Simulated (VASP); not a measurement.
A run of VASP 6.6.1 is set up as follows.

Contents of POSCAR:

```
GaN
1.0
    3.0918318710      0.0000000000      0.0000000000
    1.5459159355      2.6776049445      0.0000000000
    1.5459159355      0.8925349815      2.5244701515
Ga N
1 1
Direct
    0.0000000000      0.0000000000      0.0000000000
    0.7500000000      0.7500000000      0.7500000000
```

The input INCAR.step1:

```
SYSTEM = GaN
  PREC = Accurate
  ENCUT = 660
  ISMEAR = 0
  SIGMA = 0.01
  LREAL = .FALSE.
  LASPH = .TRUE.
  NELM = 120
  NBANDS = 16
  GGA = PE
  ALGO = Normal
  EDIFF = 1E-5
  LWAVE = .TRUE.
  LCHARG = .FALSE.
  GGA_COMPAT = .FALSE.
```

INCAR.step2

```
SYSTEM = GaN
  PREC = Accurate
  ENCUT = 660
  EDIFF = 1E-6
  ISMEAR = 0
  SIGMA = 0.01
  LREAL = .FALSE.
  LASPH = .TRUE.
  NELM = 120
  ALGO = Normal
  ISIF = 2
  LWAVE = .FALSE.
  LCHARG = .FALSE.
  METAGGA = R2SCAN
  LMIXTAU = .TRUE.
  NBANDS = 16
  ISTART = 1
  GGA_COMPAT = .FALSE.
```

The input KPOINTS:

```
regular mesh
0
G
  7 7 7
  0 0 0
```

Potentials or basis: VASP PAW PBE potentials, release 64 (Ga_d, N).

Run with:

```console
$ cat potpaw_PBE.64/Ga_d/POTCAR potpaw_PBE.64/N/POTCAR > POTCAR
$ cp INCAR.step1 INCAR
$ mpirun -np 1 vasp_std > vasp.out
$ cp INCAR.step2 INCAR
$ mpirun -np 1 vasp_std > vasp.out
```

Task: Estimate the band gap on the k mesh.

Result: 2.72 eV.

Task: Estimate the pressure.

Result: 21.5 GPa.

Caveat: the cell stands under pressure; the PAW data sets were made with another functional, which shifts forces and pressure a little.

The r2SCAN single point behind this (2 atoms in its input) needed 77 s on one MPI rank of Intel Xeon (Emerald Rapids). The host was shared, so the time is rough.
